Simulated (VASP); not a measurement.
# NbSi27C26 (a cell with a defect) in VASP: electric field gradients with PBE

Aim: the electric field gradients of NbSi27C26 (a cell with a defect) with PBE.

All numbers are computed with VASP 6.6.1; they aren't measurements. Logs are shortened: lines on timing, memory, paths and dates and some standing lists are left out, and cuts for length are marked.

## 1. The cell of the first run

The cell holds a defect, 54 atoms: a = 9.245 Å, b = 9.245 Å, c = 9.245 Å, α = 60.00°, β = 60.00°, γ = 60.00°.

## 2. Electric field gradients, PBE

Contents of INCAR:

```
SYSTEM = NbSi27C26
  PREC = Accurate
  ENCUT = 520
  EDIFF = 1E-8
  ISMEAR = -1
  SIGMA = 0.01
  LREAL = Auto
  LASPH = .TRUE.
  NELM = 80
  ALGO = Normal
  ISIF = 2
  LWAVE = .FALSE.
  LCHARG = .FALSE.
  GGA = PE
  LEFG = .TRUE.
  NELECT = 224.0
  NBANDS = 146
```

Contents of KPOINTS:

```
regular mesh
0
G
  3 3 3
  0 0 0
```

Contents of POSCAR:

```
NbSi27C26
1.0
    0.0000000000      6.5370000000      6.5370000000
    6.5370000000      0.0000000000      6.5370000000
    6.5370000000      6.5370000000      0.0000000000
Si Nb C
27 1 26
Direct
    0.0000000000      0.0000000000      0.0000000000
    0.0000000000      0.0000000000      0.3333333333
    0.0000000000      0.0000000000      0.6666666667
    0.0000000000      0.3333333333      0.0000000000
    0.0000000000      0.3333333333      0.3333333333
    0.0000000000      0.3333333333      0.6666666667
    0.0000000000      0.6666666667      0.0000000000
    0.0000000000      0.6666666667      0.3333333333
    0.0000000000      0.6666666667      0.6666666667
    0.3333333333      0.0000000000      0.0000000000
    0.3333333333      0.0000000000      0.3333333333
    0.3333333333      0.0000000000      0.6666666667
    0.3333333333      0.3333333333      0.0000000000
    0.3333333333      0.3333333333      0.3333333333
    0.3333333333      0.3333333333      0.6666666667
    0.3333333333      0.6666666667      0.0000000000
    0.3333333333      0.6666666667      0.3333333333
    0.3333333333      0.6666666667      0.6666666667
    0.6666666667      0.0000000000      0.0000000000
    0.6666666667      0.0000000000      0.3333333333
    0.6666666667      0.0000000000      0.6666666667
    0.6666666667      0.3333333333      0.0000000000
    0.6666666667      0.3333333333      0.3333333333
    0.6666666667      0.3333333333      0.6666666667
    0.6666666667      0.6666666667      0.0000000000
    0.6666666667      0.6666666667      0.3333333333
    0.6666666667      0.6666666667      0.6666666667
    0.0833333333      0.0833333333      0.0833333333
    0.0833333333      0.0833333333      0.4166666667
    0.0833333333      0.0833333333      0.7500000000
    0.0833333333      0.4166666667      0.0833333333
    0.0833333333      0.4166666667      0.4166666667
    0.0833333333      0.4166666667      0.7500000000
    0.0833333333      0.7500000000      0.0833333333
    0.0833333333      0.7500000000      0.4166666667
    0.0833333333      0.7500000000      0.7500000000
    0.4166666667      0.0833333333      0.0833333333
    0.4166666667      0.0833333333      0.4166666667
    0.4166666667      0.0833333333      0.7500000000
    0.4166666667      0.4166666667      0.0833333333
    0.4166666667      0.4166666667      0.4166666667
    0.4166666667      0.4166666667      0.7500000000
    0.4166666667      0.7500000000      0.0833333333
    0.4166666667      0.7500000000      0.4166666667
    0.4166666667      0.7500000000      0.7500000000
    0.7500000000      0.0833333333      0.0833333333
    0.7500000000      0.0833333333      0.4166666667
    0.7500000000      0.0833333333      0.7500000000
    0.7500000000      0.4166666667      0.0833333333
    0.7500000000      0.4166666667      0.4166666667
    0.7500000000      0.4166666667      0.7500000000
    0.7500000000      0.7500000000      0.0833333333
    0.7500000000      0.7500000000      0.4166666667
    0.7500000000      0.7500000000      0.7500000000
```

Potentials or basis: VASP PAW PBE potentials, release 64 (Si, Nb_sv, C).

Launch:

```console
$ cat potpaw_PBE.64/Si/POTCAR potpaw_PBE.64/Nb_sv/POTCAR potpaw_PBE.64/C/POTCAR > POTCAR
$ mpirun -np 1 vasp_std > vasp.out
```

OUTCAR:

```text
SYSTEM = NbSi27C26
   PREC = Accurate
   ENCUT = 520
   EDIFF = 1E-8
   ISMEAR = -1
   LREAL = Auto
   LASPH = .TRUE.
   NELM = 80
   ISIF = 2
   GGA = PE
   NELECT = 224.0

 ion  position               nearest neighbor table
   1  0.000  0.000  0.000-  28 1.89  30 1.89  34 1.89  46 1.89   7 3.08   8 3.08  10 3.08  12 3.08
                            16 3.08  19 3.08  20 3.08  22 3.08   2 3.08   3 3.08   4 3.08   6 3.08
   2  0.000  0.000  0.333-  28 1.89  29 1.89  35 1.89  47 1.89  10 3.08  11 3.08  17 3.08  20 3.08
                            23 3.08   1 3.08   4 3.08   5 3.08   8 3.08  21 3.08   9 3.08   3 3.08
   3  0.000  0.000  0.667-  30 1.89  29 1.89  36 1.89  48 1.89  12 3.08  18 3.08  19 3.08  21 3.08
                            24 3.08   1 3.08   6 3.08   7 3.08   9 3.08  11 3.08   5 3.08   2 3.08
   4  0.000  0.333  0.000-  28 1.89  31 1.89  33 1.89  49 1.89  10 3.08  13 3.08  15 3.08  22 3.08
                            23 3.08   1 3.08   2 3.08   5 3.08   6 3.08   9 3.08  25 3.08   7 3.08
   5  0.000  0.333  0.333-  29 1.89  31 1.89  50 1.89  32 1.89  14 3.08  23 3.08   2 3.08   4 3.08
                            11 3.08  13 3.08   3 3.08   7 3.08  24 3.08  26 3.08   6 3.08   8 3.08
   6  0.000  0.333  0.667-  30 1.89  32 1.89  33 1.89  51 1.89  15 3.08  22 3.08  24 3.08   1 3.08
                             3 3.08   4 3.08  12 3.08  14 3.08  27 3.08   8 3.08   9 3.08   5 3.08
   7  0.000  0.667  0.000-  34 1.89  31 1.89  36 1.89  52 1.89  16 3.08  18 3.08  19 3.08  25 3.08
                            26 3.08   1 3.08   3 3.08   8 3.08   9 3.08  13 3.08   5 3.08   4 3.08
   8  0.000  0.667  0.333-  32 1.89  34 1.89  35 1.89  53 1.89  17 3.08  20 3.08  26 3.08   1 3.08
                             2 3.08   7 3.08  16 3.08  14 3.08  27 3.08   5 3.08   9 3.08   6 3.08
   9  0.000  0.667  0.667-  36 1.89  35 1.89  33 1.89  54 1.89  25 3.08  27 3.08   3 3.08   7 3.08
[... 62 lines left out ...]
  53  0.750  0.750  0.417-   8 1.89  20 1.89  26 1.89  27 1.89
  54  0.750  0.750  0.750-  27 1.89  21 1.89  25 1.89   9 1.89

  LATTYP: Found a face centered cubic cell.
 ALAT       =    13.0740000000

  Lattice vectors:

 A1 = (   0.0000000000,   6.5370000000,   6.5370000000)
 A2 = (   6.5370000000,   0.0000000000,   6.5370000000)
 A3 = (   6.5370000000,   6.5370000000,   0.0000000000)

Analysis of symmetry for initial positions (statically):
=====================================================================
 Subroutine PRICEL returns:
 Original cell was already a primitive cell.

 Routine SETGRP: Setting up the symmetry group for a
 face centered cubic supercell.

 Subroutine GETGRP returns: Found 24 space group operations
 (whereof  6 operations were pure point group operations)
 out of a pool of 48 trial point group operations.
[... 770 lines left out ...]
  Total       39.6586059     39.6586059     39.6586059      0.0000000      0.0000000     -0.0000000
  in kB      113.7319736    113.7319736    113.7319736      0.0000000      0.0000000     -0.0000000
  external PRESSURE =     113.7319736 kB  Pullay stress =       0.0000000 kB

 VOLUME and BASIS-vectors are now :
 -----------------------------------------------------------------------------
  energy-cutoff  :      520.00
  volume of cell :      558.68
      direct lattice vectors                 reciprocal lattice vectors
     0.000000000  6.537000000  6.537000000    -0.076487685  0.076487685  0.076487685
     6.537000000  0.000000000  6.537000000     0.076487685 -0.076487685  0.076487685
     6.537000000  6.537000000  0.000000000     0.076487685  0.076487685 -0.076487685

 POSITION                                       TOTAL-FORCE (eV/Angst)
 -----------------------------------------------------------------------------------
      0.00000      0.00000      0.00000        -8.836256     -8.836256     -8.836256
      2.17900      2.17900      0.00000         8.836256      8.836256     -8.836256
      4.35800      4.35800      0.00000        -0.000000     -0.000000     -0.795030
      2.17900      0.00000      2.17900         8.836256     -8.836256      8.836256
      4.35800      2.17900      2.17900         0.342407     -0.072784     -0.072784
      6.53700      4.35800      2.17900         0.072784     -0.342407     -0.072784
[... 46 lines left out ...]
      7.62650      7.62650      9.80550        -0.000000     -0.000000      0.156455
      9.80550      9.80550      9.80550         0.014224      0.014224      0.014224
 -----------------------------------------------------------------------------------
    total drift:                               -0.000003     -0.000003     -0.000003

  FREE ENERGIE OF THE ION-ELECTRON SYSTEM (eV)
  ---------------------------------------------------
  free  energy   TOTEN  =      -393.4105064350 eV

  energy  without entropy=     -393.3987491703  energy(sigma->0) =     -393.40462780

 Electric field gradients (V/A^2)
---------------------------------------------------------------------
 ion       V_xx      V_yy      V_zz      V_xy      V_xz      V_yz
---------------------------------------------------------------------
   1      -0.000    -0.000    -0.000    -4.097    -4.097    -4.097
   2       0.000     0.000    -0.000    -4.097     4.097     4.097
   3       2.996     2.996    -5.991     9.608    -0.000    -0.000
   4       0.000    -0.000     0.000     4.097    -4.097     4.097
   5       0.838    -0.419    -0.419     0.570     0.570    -2.755
   6      -0.419     0.838    -0.419     0.570     2.754    -0.570
[... 46 lines left out ...]
  53      -0.117    -0.117     0.234    -0.230     0.000     0.000
  54       0.000     0.000    -0.000    -0.568    -0.568    -0.568
---------------------------------------------------------------------

 Electric field gradients after diagonalization (V/A^2)
 (convention: |V_zz| > |V_xx| > |V_yy|)
----------------------------------------------------------------------
 ion       V_xx      V_yy      V_zz     asymmetry (V_yy - V_xx)/ V_zz
----------------------------------------------------------------------
   1       4.097     4.097    -8.193       0.000
   2       4.097     4.097    -8.193       0.000
   3      -6.612    -5.991    12.604       0.049
   4       4.097     4.097    -8.193       0.000
   5       2.335     0.994    -3.330       0.403
   6       2.335     0.994    -3.330       0.403
[... 46 lines left out ...]
  53       0.234     0.113    -0.347       0.349
  54       0.568     0.568    -1.135       0.000
----------------------------------------------------------------------

           NMR quadrupolar parameters

 Cq : quadrupolar parameter    Cq=e*Q*V_zz/h
 eta: asymmetry parameters     (V_yy - V_xx)/ V_zz
 Q  : nuclear electric quadrupole moment in mb (millibarn)
----------------------------------------------------------------------
 ion       Cq(MHz)       eta       Q (mb)
----------------------------------------------------------------------
   1      -0.020       0.000       1.000
   2      -0.020       0.000       1.000
   3       0.030       0.049       1.000
   4      -0.020       0.000       1.000
   5      -0.008       0.403       1.000
   6      -0.008       0.403       1.000
[... 46 lines left out ...]
  53      -0.001       0.349       1.000
  54      -0.003       0.000       1.000
----------------------------------------------------------------------
```

It took 51 min on 1 thread of AMD EPYC, shared host; peak memory 0.78 GiB.

Results:

```yaml
Free_energy: -393.4105 eV
Largest_force: 15.305 eV/Å
Largest_electric_field_gradient_by_atom: Si -8.2, +12.6, -3.3, +0.0, +0.5 (each value once); Nb +0.0; C +15.2, -0.9, -1.1, -0.3 (each value once) V/Å²
```

Forces on the atoms (eV/Å):
```
Si  -8.836 -8.836 -8.836
Si   8.836  8.836 -8.836
Si   0.000  0.000 -0.795
Si   8.836 -8.836  8.836
Si   0.342 -0.073 -0.073
Si   0.073 -0.342 -0.073
Si   0.000 -0.795  0.000
Si   0.073 -0.073 -0.342
Si   0.795  0.000  0.000
Si  -8.836  8.836  8.836
Si  -0.073  0.342 -0.073
Si  -0.342  0.073 -0.073
Si  -0.073 -0.073  0.342
Si   0.000  0.000  0.000
Si   0.073  0.073  0.342
Si  -0.342 -0.073  0.073
Si   0.073  0.342  0.073
Si  -0.037  0.037  0.037
Si  -0.795  0.000  0.000
Si  -0.073  0.073 -0.342
Si   0.000  0.795  0.000
Si  -0.073 -0.342  0.073
Si   0.342  0.073  0.073
Si   0.037 -0.037  0.037
Si   0.000  0.000  0.795
Si   0.037  0.037 -0.037
Si  -0.037 -0.037 -0.037
Nb   0.000  0.000  0.000
C    0.091  0.091  0.583
C   -0.091 -0.091  0.583
C    0.091  0.583  0.091
C   -0.036  0.036  0.036
C   -0.583 -0.091  0.091
C   -0.091  0.583 -0.091
C   -0.583  0.091 -0.091
C    0.014 -0.014 -0.014
C    0.583  0.091  0.091
C    0.036 -0.036  0.036
C   -0.091 -0.583  0.091
C    0.036  0.036 -0.036
C   -0.036 -0.036 -0.036
C    0.000  0.000 -0.156
C   -0.091  0.091 -0.583
C    0.000 -0.156  0.000
C    0.156  0.000  0.000
C    0.583 -0.091 -0.091
C    0.091 -0.583 -0.091
C   -0.014  0.014 -0.014
C    0.091 -0.091 -0.583
C   -0.156  0.000  0.000
C    0.000  0.156  0.000
C   -0.014 -0.014  0.014
C    0.000  0.000  0.156
C    0.014  0.014  0.014
```

Electric field gradients, principal values (V/Å²):
```tsv
atom	least	middle	greatest (by size)
1 Si	4.097	4.097	-8.193
2 Si	4.097	4.097	-8.193
3 Si	-5.991	-6.612	12.604
4 Si	4.097	4.097	-8.193
5 Si	0.994	2.335	-3.330
6 Si	0.994	2.335	-3.330
7 Si	-5.991	-6.612	12.604
8 Si	0.994	2.335	-3.330
9 Si	-5.991	-6.612	12.604
10 Si	4.097	4.097	-8.193
11 Si	0.994	2.335	-3.330
12 Si	0.994	2.335	-3.330
13 Si	0.994	2.335	-3.330
14 Si	0.000	0.000	0.000
15 Si	0.994	2.335	-3.330
16 Si	0.994	2.335	-3.330
17 Si	0.994	2.335	-3.330
18 Si	-0.267	-0.267	0.535
19 Si	-5.991	-6.612	12.604
20 Si	0.994	2.335	-3.330
21 Si	-5.991	-6.612	12.604
22 Si	0.994	2.335	-3.330
23 Si	0.994	2.335	-3.330
24 Si	-0.267	-0.267	0.535
25 Si	-5.991	-6.612	12.604
26 Si	-0.267	-0.267	0.535
27 Si	-0.267	-0.267	0.535
28 Nb	0.000	0.000	0.000
29 C	-6.547	-8.613	15.160
30 C	-6.547	-8.612	15.160
31 C	-6.547	-8.613	15.160
32 C	0.449	0.450	-0.899
33 C	-6.547	-8.612	15.159
34 C	-6.547	-8.612	15.160
35 C	-6.547	-8.612	15.159
36 C	0.568	0.569	-1.137
37 C	-6.547	-8.613	15.160
38 C	0.449	0.450	-0.899
39 C	-6.547	-8.612	15.159
40 C	0.449	0.450	-0.899
41 C	0.449	0.449	-0.899
42 C	0.114	0.233	-0.347
43 C	-6.547	-8.612	15.159
44 C	0.114	0.233	-0.347
45 C	0.113	0.234	-0.347
46 C	-6.547	-8.612	15.160
47 C	-6.547	-8.612	15.159
48 C	0.568	0.569	-1.137
49 C	-6.547	-8.612	15.159
50 C	0.114	0.233	-0.347
51 C	0.113	0.234	-0.347
52 C	0.568	0.569	-1.137
53 C	0.113	0.234	-0.347
54 C	0.568	0.568	-1.135
```

Caveat: the cell carries a net charge on a neutralising background, which shifts energy and pressure; the cell is charged against a uniform background, so pressure and absolute levels hang on convention; without QUAD_EFG the Cq values of the log hold for a quadrupole moment of 1 mb, not for the nuclei.
